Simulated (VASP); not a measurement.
# NiSO: single point with PBE

NiSO, a slab with vacuum:

```
Ni O S
1.0
     3.41441    0.00000    0.00000
    -1.70720    2.95697    0.00000
     0.00000    0.00000   29.09659
Ni O S
1 1 1
Direct
  0.33333 0.66667 0.30940
  0.66667 0.33333 0.33838
  0.66667 0.33333 0.28017
```

```json
{
 "Program": "VASP 6.6.1",
 "Task": "single point",
 "Functional": "PBE",
 "Potentials or basis": "VASP PAW PBE potentials, release 64 (Ni, O, S)",
 "Cutoff": "520 eV",
 "k mesh": "12 × 12 × 1",
 "Occupations": "fermi-dirac, width 0.02 eV",
 "Spin": "no spin polarisation",
 "Dipole correction": "yes",
 "Further INCAR settings": "ALGO = Normal; EDIFF = 1e-06; NBANDS = 18"
}
```

```json
{"Largest force": "0.393 eV/Å", "Band gap on the k mesh": "0.41 eV (least direct gap 0.79 eV)"}
```

Forces on the atoms (eV/Å):
```
Ni   0.000  0.000 -0.035
O    0.000  0.000  0.393
S    0.000  0.000 -0.358
```

Levels at points of the mesh, in eV from the valence-band top:
| k point | band 8 | band 9 | band 10 | band 11 | band 12 | band 13 | band 14 | band 15 |
| --- | --- | --- | --- | --- | --- | --- | --- | --- |
| (0.00, 0.00, 0.00) | -1.78 | -0.82 | -0.82 | 0.00 | 0.91 | 0.91 | 3.05 | 3.91 |
| (0.50, 0.00, 0.00) | -2.16 | -2.13 | -1.61 | -1.30 | 0.74 | 2.06 | 5.10 | 6.16 |

It took 3.6 min on 1 thread of Intel(R) Xeon(R) Platinum 8488C (Sapphire Rapids), on a shared host, peak memory 0.45 GiB.

Spin polarisation is off, so any magnetic state and its effect on volume and gap are missing.
